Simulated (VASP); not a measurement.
Write the native input for VASP 6.6.1 that does the following.

| Quantity | Value |
| --- | --- |
| Task | single point |
| Functional | PBE |
| Potentials or basis | VASP PAW PBE potentials, release 64 (Si) |
| Cutoff | 520 eV |
| k mesh | 2 × 2 × 2 |
| Occupations | gaussian, width 0.05 eV |
| Spin | no spin polarisation |
| Dipole correction | no |
| Further INCAR settings | LREAL = Auto; ALGO = Normal; EDIFF = 1e-06; NBANDS = 48 |

The structure of Si (a cell with a defect) lies in POSCAR:

```
Si
1.0
    0.0000000000      5.4300000000      5.4300000000
    5.4300000000      0.0000000000      5.4300000000
    5.4300000000      5.4300000000      0.0000000000
Si
17
Direct
   -0.0203235727      0.0069335175      0.0069637201
    0.1221290055      0.1213759669      0.1213923573
    0.0060310313     -0.0161354512      0.5053444751
    0.1221330571      0.1213639963      0.6356418969
    0.0060223757      0.5053398711     -0.0161813076
    0.1221281768      0.6356104972      0.1213902394
    0.0060293738      0.5052590239      0.5053225599
    0.1542870166      0.6154065378      0.6153732044
    0.4941989871      0.0005831492      0.0005857274
    0.6061335175      0.1314515654      0.1314642726
    0.4942118785      0.0005682320      0.5051463168
    0.6269514733      0.1169245856      0.6283220074
    0.4942003683      0.5051337017      0.0005815838
    0.6269252302      0.6283193370      0.1169368324
    0.5234118785      0.4923573665      0.4923693370
    0.6269567219      0.6282970534      0.6283162063
    0.9106349908      0.3633012891      0.3632143646
```

The input as run:

INCAR

```
PREC = Accurate
ENCUT = 520
EDIFF = 1E-6
ISMEAR = 0
SIGMA = 0.05
LREAL = Auto
LASPH = T
NELM = 60
ALGO = Normal
ISIF = 2
LWAVE = F
LCHARG = T
GGA = PE
LELF = T
LVHAR = T
NBANDS = 48
```

KPOINTS

```
Automatic mesh
0
Gamma
  2 2 2
```

Potentials or basis: VASP PAW PBE potentials, release 64 (Si).

Launch:

```console
$ cat potpaw_PBE.64/Si/POTCAR > POTCAR
$ mpirun -np 1 vasp_std > vasp.out
```

Results of the run:

```yaml
Pressure: 5.2 GPa
Largest_force: 0.173 eV/Å
Band_gap_on_the_k_mesh: zero (band 34 reaches 6.91 eV, above the bottom of band 35 at 6.73 eV)
```

Caveat: the k points lie up to 0.50 Å⁻¹ apart.

It took 3 min on 1 thread of Intel(R) Xeon(R) Platinum 8559C (Emerald Rapids) (shared host), peak memory 0.45 GiB.
